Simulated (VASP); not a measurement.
# SnSe2 (P-1) in VASP: a series of runs

Runs on SnSe2. Level: PBE. Tasks: relaxation of shape and atoms at fixed volume.

All numbers are computed with VASP 6.6.1; they aren't measurements. Logs are shortened: lines on timing, memory, paths and dates and some standing lists are left out, and cuts for length are marked.

## 1. The cell of the first run

The typed cell holds 3 atoms: a = 3.909 Å, b = 3.909 Å, c = 7.948 Å, α = 78.44°, β = 76.29°, γ = 60.00°.

## 2. Relaxation of shape and atoms at fixed volume, PBE (33.89 Å³/atom)

INCAR reads:

```
PREC = Accurate ; ENCUT = 600
EDIFF = 1E-6 ; ISMEAR = 0
SIGMA = 0.02 ; LREAL = False
LASPH = True ; NELM = 80
ALGO = Normal ; ISIF = 4
LWAVE = False ; LCHARG = False
GGA = PE ; IBRION = 2
NSW = 50 ; EDIFFG = -0.01
```

KPOINTS reads:

```
Automatic mesh
0
Gamma
  8 8 4
```

POSCAR reads:

```
SnSe2
1.0
    3.9086779667      0.0031856962     -0.0027856262
    1.9516708860      3.3868544656      0.0259630211
    1.8884246954      0.6904895991      7.6890393064
Sn Se
1 2
Direct
    0.0000000000      0.0000000000      0.0000000000
    0.7443762526      0.7130634567      0.7905324951
    0.2556237474      0.2869365433      0.2094675049
```

Potentials or basis: VASP PAW PBE potentials, release 64 (Sn_d, Se).

Run with:

```
$ cat potpaw_PBE.64/Sn_d/POTCAR potpaw_PBE.64/Se/POTCAR > POTCAR
$ mpirun -np 1 vasp_std > vasp.out
```

OUTCAR:

```text
PREC = Accurate
   ENCUT = 600
   EDIFF = 1E-6
   ISMEAR = 0
   LREAL = False
   LASPH = True
   NELM = 80
   ISIF = 4
   GGA = PE
   IBRION = 2
   NSW = 50
   EDIFFG = -0.01

 ion  position               nearest neighbor table
   1  0.000  0.000  0.000-   2 2.77   3 2.77   2 2.77   3 2.77   2 2.77   3 2.77
   2  0.744  0.713  0.791-   1 2.77   1 2.77   1 2.77
   3  0.256  0.287  0.209-   1 2.77   1 2.77   1 2.77

  Warning from LATTYP: Got some problem with cell dimensions!
  Tried to take original basis but could not verify dimensions!
  LATTYP: Found a triclinic cell.
 ALAT       =     3.9090250059
 B/A-ratio  =     0.9999118071
 C/A-ratio  =     2.0782321026
 COS(alpha) =     0.0087280014
 COS(beta)  =     0.2851923122
 COS(gamma) =     0.4999741951

  Lattice vectors:

 A1 = (   1.9516708860,   3.3868544656,   0.0259630211)
 A2 = (   3.9086779667,   0.0031856962,  -0.0027856262)
 A3 = (   0.0632461906,   2.6963648665,  -7.6630762853)

Analysis of symmetry for initial positions (statically):
=====================================================================
 Subroutine PRICEL returns:
 Original cell was already a primitive cell.

 Routine SETGRP: Setting up the symmetry group for a
 triclinic supercell.

 Subroutine GETGRP returns: Found  2 space group operations
 (whereof  2 operations were pure point group operations)
 out of a pool of  2 trial point group operations.

The static configuration has the point symmetry S_2 .

Analysis of symmetry for dynamics (positions and initial velocities):
=====================================================================
 Subroutine PRICEL returns:
 Original cell was already a primitive cell.

 Routine SETGRP: Setting up the symmetry group for a
 triclinic supercell.

 Subroutine GETGRP returns: Found  2 space group operations
 (whereof  2 operations were pure point group operations)
 out of a pool of  2 trial point group operations.

The dynamic configuration has the point symmetry S_2 .

 Subroutine INISYM returns: Found  2 space group operations
 (whereof  2 operations are pure point group operations),
 and found     1 'primitive' translations

----------------------------------------------------------------------------------------

[... 95 lines left out ...]
   LREAL  =      F    real-space projection
   EDIFFG = -.1E-01   stopping-criterion for IOM
   NSW    =     50    number of steps for IOM
   IBRION =      2    ionic relax: 0-MD 1-quasi-New 2-CG
   NFREE  =      1    steps in history (QN), initial steepest desc. (CG)
   ISIF   =      4    stress and relaxation
   ISYM   =      2    0-nonsym 1-usesym 2-fastsym
   POTIM  = 0.5000    time-step for ionic-motion
   TEBEG  =    0.0;   TEEND  =   0.0 temperature during run
   PSTRESS=    0.0 pullay stress
   NELECT =      26.0000    total number of electrons
   NUPDOWN=      -1.0000    fix difference up-down
   EMIN   =  10.00;   EMAX   =-10.00  energy-range for DOS
   EFERMI =   0.00;   METHOD = LEGACY
   ISMEAR =     0;   SIGMA  =   0.02  broadening in eV -4-tet -1-fermi 0-gaus
   EFERMI_NEDOS =   21; number of points for ismear=-14 and -15
   IALGO  =     38    algorithm
   IMIX   =      4    mixing-type and parameters
     AMIX     =   0.40;   BMIX     =  1.00
     AMIX_MAG =   1.60;   BMIX_MAG =  1.00
  volume/ion in A,a.u.               =      33.89       228.73
  Fermi-wavevector in a.u.,A,eV,Ry     =   1.039076  1.963569 14.689921  1.079679
  Thomas-Fermi vector in A             =   2.173590
   LORBIT       =      0    0 simple, 1 ext, 2 COOP (PROOUT), +10 PAW based schemes
   GGA     = PE    functional components
   LHFCALC =     F    Hartree Fock is set to
   AEXX    =    0.0000 exact exchange contribution
   IVDW    =     0    specifies the selected vdW correction
   LEPSILON=     F    determine dielectric tensor
   LRPA    =     F    only Hartree local field effects (RPA)
 conjugate gradient relaxation of ions
 non-spin polarized calculation
 Gauss-broadening in eV      SIGMA  =   0.02
  energy-cutoff  :      600.00
  volume of cell :      101.68
 maximum number of plane-waves:      3410
   NGX = 15   NGY = 15   NGZ = 31

--------------------------------------- Ionic step        1  -------------------------------------------

 number of electron      26.0000002 magnetization

 Free energy of the ion-electron system (eV)
  ---------------------------------------------------
  ext. energy  EPLUGINS =         0.00000000
  ---------------------------------------------------
  free energy    TOTEN  =       -11.85750140 eV

  energy without entropy =      -11.85750140  energy(sigma->0) =      -11.85750140

------------------------ aborting loop because EDIFF is reached ----------------------------------------

  FORCE on cell =-STRESS in cart. coord.  units (eV):
  Direction    XX          YY          ZZ          XY          YZ          ZX
  --------------------------------------------------------------------------------------
  -------------------------------------------------------------------------------------
  Total       -0.8413615     -0.8419001     -0.7459310     -0.0002704     -0.0012516     -0.0007228
  in kB      -13.2567542    -13.2652411    -11.7531223     -0.0042608     -0.0197201     -0.0113893
  external PRESSURE =     -12.7583725 kB  Pullay stress =       0.0000000 kB
[... 209 lines left out ...]
--------------------------------------- Ionic step        7  -------------------------------------------

 number of electron      25.9999998 magnetization

 Free energy of the ion-electron system (eV)
  ---------------------------------------------------
  ext. energy  EPLUGINS =         0.00000000
  ---------------------------------------------------
  free energy    TOTEN  =       -11.86832680 eV

  energy without entropy =      -11.86832680  energy(sigma->0) =      -11.86832680

 E-fermi :   1.7002     XC(G=0):  -7.9114

 val. band max:        1.6160937450   @ k =  -0.1250  -0.1250   0.2500
 cond. band min:       2.3262607648   @ k =   0.5000  -0.0000   0.5000
 fundamental gap:      0.7101670198
 Fermi energy:         1.7001878895

 k-point     1 :       0.0000    0.0000    0.0000
  band No.  band energies     occupation
      1     -19.5000      2.00000
      2     -19.5000      2.00000
      3     -19.4676      2.00000
      4     -19.4586      2.00000
      5     -19.4586      2.00000
      6     -11.7046      2.00000
[... 457 lines left out ...]
      4     -19.4559      2.00000
      5     -19.4439      2.00000
      6     -10.8202      2.00000
[... 9 lines left out ...]
     16       6.9250      0.00000
     17       7.2504      0.00000

 [... further k-points ...]
[... 5 lines left out ...]
  --------------------------------------------------------------------------------------
  -------------------------------------------------------------------------------------
  Total       -0.0374732     -0.0377961     -0.0422913      0.0000102     -0.0000623     -0.0001339
  in kB       -0.5904388     -0.5955267     -0.6663555      0.0001601     -0.0009815     -0.0021096
  external PRESSURE =      -0.6174404 kB  Pullay stress =       0.0000000 kB
[... 18 lines left out ...]
  FREE ENERGIE OF THE ION-ELECTRON SYSTEM (eV)
  ---------------------------------------------------
  free  energy   TOTEN  =       -11.8683268049 eV

  energy  without entropy=      -11.8683268049  energy(sigma->0) =      -11.86832680

 reached required accuracy - stopping structural energy minimisation
```

Run time: 22 min. Hardware: 1 thread of Intel Xeon 8259CL, shared host; peak memory 0.47 GiB.

What came out:

```yaml
Free_energy: -11.8683 eV
Energy_gained_by_relaxing: 3.6 meV/atom
Ionic_steps: 7
Pressure_after_relaxing: -0.1 GPa
Band_gap_on_the_k_mesh: 0.71 eV (least direct gap 1.02 eV)
```

Forces in eV/Å, atoms in the order of the input:
```
Sn   0.000  0.000  0.000
Se   0.000  0.000  0.003
Se   0.000  0.000 -0.003
```

Step by step:
```csv
step,energy change (eV),largest force (eV/Å),pressure (GPa),volume (Å³)
1,0.0000,0.2219,-1.28,101.68
2,-0.0040,0.1396,-1.01,101.68
3,-0.0072,0.0066,-0.52,101.68
4,-0.0097,0.0069,-0.33,101.68
5,-0.0108,0.0219,-0.14,101.68
6,-0.0108,0.0231,-0.13,101.68
7,-0.0108,0.0029,-0.06,101.68
```

Final structure:
```
Sn Se
1.0
     3.87247    0.00315   -0.00289
     1.93358    3.35528    0.02561
     1.87083    0.68219    7.83375
Sn Se
1 2
Direct
  0.00000 0.00000 0.00000
  0.74226 0.71184 0.79618
  0.25774 0.28816 0.20382
```

Caveat: semilocal functionals underestimate gaps, and a narrow one can read as zero; spin-orbit coupling is left out, which moves the levels of the heavy elements. A k mesh can miss the band edges.

## 3. Relaxation of shape and atoms at fixed volume, PBE (32.94 Å³/atom)

This run uses another cell than the first one, of 32.94 Å³/atom.

INCAR reads:

```
PREC = Accurate
ENCUT = 600
EDIFF = 1E-7
ISMEAR = 0
SIGMA = 0.02
LREAL = False
LASPH = True
NELM = 100
ALGO = Normal
ISIF = 4
LWAVE = False
LCHARG = False
GGA = PE
IBRION = 2
NSW = 50
EDIFFG = -0.01
```

KPOINTS reads:

```
regular mesh
0
Gamma
  8 8 4
```

POSCAR reads:

```
SnSe2
1.0
    3.9086262519      0.0036297444     -0.0023023079
    1.9520327241      3.3867932831      0.0254492596
    1.8892743341      0.6906840204      7.4723477994
Sn Se
1 2
Direct
    0.0000000000      0.0000000000      0.0000000000
    0.7467673591      0.7140581742      0.7844069939
    0.2532326409      0.2859418258      0.2155930061
```

Potentials or basis: VASP PAW PBE potentials, release 64 (Sn_d, Se).

Run with:

```
$ cat potpaw_PBE.64/Sn_d/POTCAR potpaw_PBE.64/Se/POTCAR > POTCAR
$ mpirun -np 1 vasp_std > vasp.out
```

Wall time 27 min (1 thread of Intel Xeon 8259CL, shared host); peak memory 0.46 GiB.

It converged, with:

- Free energy: -11.8691 eV
- Energy gained by relaxing: 3.7 meV/atom
- Ionic steps: 7
- Pressure after relaxing: -0.1 GPa
- Largest force after relaxing: 0.004 eV/Å
- Band gap on the k mesh: 0.68 eV (least direct gap 0.99 eV)

Forces on the atoms (eV/Å):
```
Sn   0.000  0.000  0.000
Se   0.000  0.000  0.004
Se   0.000  0.000 -0.004
```

The path:
| step | energy change (eV) | largest force (eV/Å) | pressure (GPa) | volume (Å³) |
| --- | --- | --- | --- | --- |
| 1 | 0.0000 | 0.2254 | -1.30 | 98.81 |
| 2 | -0.0042 | 0.1413 | -1.02 | 98.81 |
| 3 | -0.0073 | 0.0015 | -0.54 | 98.81 |
| 4 | -0.0099 | 0.0108 | -0.35 | 98.81 |
| 5 | -0.0110 | 0.0254 | -0.13 | 98.81 |
| 6 | -0.0110 | 0.0248 | -0.13 | 98.81 |
| 7 | -0.0111 | 0.0036 | -0.06 | 98.81 |

Final structure:
```yaml
crystal:
  lattice:
    - [3.87266, 0.00315, -0.00297]
    - [1.93368, 3.35567, 0.02482]
    - [1.87067, 0.68244, 7.61073]
  atoms:
    - { symbol: Sn, position: [0.00000, 0.00000, 0.00000] }
    - { symbol: Se, position: [0.74457, 0.71290, 0.79023] }
    - { symbol: Se, position: [0.25543, 0.28710, 0.20977] }
```

Levels at points of the mesh, in eV from the valence-band top:
| k point | band 9 | band 10 | band 11 | band 12 | band 13 | band 14 | band 15 | band 16 | band 17 |
| --- | --- | --- | --- | --- | --- | --- | --- | --- | --- |
| (0.00, 0.00, 0.00) | -0.77 | -0.47 | -0.47 | -0.10 | -0.10 | 1.22 | 3.06 | 4.54 | 4.55 |
| (0.50, 0.00, 0.00) | -4.20 | -2.21 | -2.15 | -0.80 | -0.34 | 0.86 | 4.11 | 5.61 | 5.76 |
| (0.00, 0.50, 0.00) | -4.19 | -2.26 | -2.15 | -0.76 | -0.34 | 0.87 | 4.04 | 5.77 | 5.78 |
| (0.50, 0.50, 0.00) | -4.24 | -2.20 | -2.16 | -0.53 | -0.31 | 0.69 | 3.95 | 5.41 | 5.49 |
| (0.00, 0.00, 0.50) | -1.28 | -0.48 | -0.47 | -0.09 | -0.09 | 1.78 | 3.01 | 4.55 | 4.56 |
| (0.50, 0.00, 0.50) | -4.24 | -2.19 | -2.16 | -0.53 | -0.31 | 0.68 | 3.96 | 5.37 | 5.49 |
| (0.00, 0.50, 0.50) | -4.24 | -2.16 | -2.15 | -0.57 | -0.31 | 0.69 | 4.03 | 5.23 | 5.51 |
| (0.50, 0.50, 0.50) | -4.20 | -2.20 | -2.15 | -0.80 | -0.34 | 0.86 | 4.12 | 5.56 | 5.76 |

Caveat: semilocal functionals underestimate gaps, and a narrow one can read as zero; spin-orbit coupling is left out, which moves the levels of the heavy elements. A k mesh can miss the band edges.
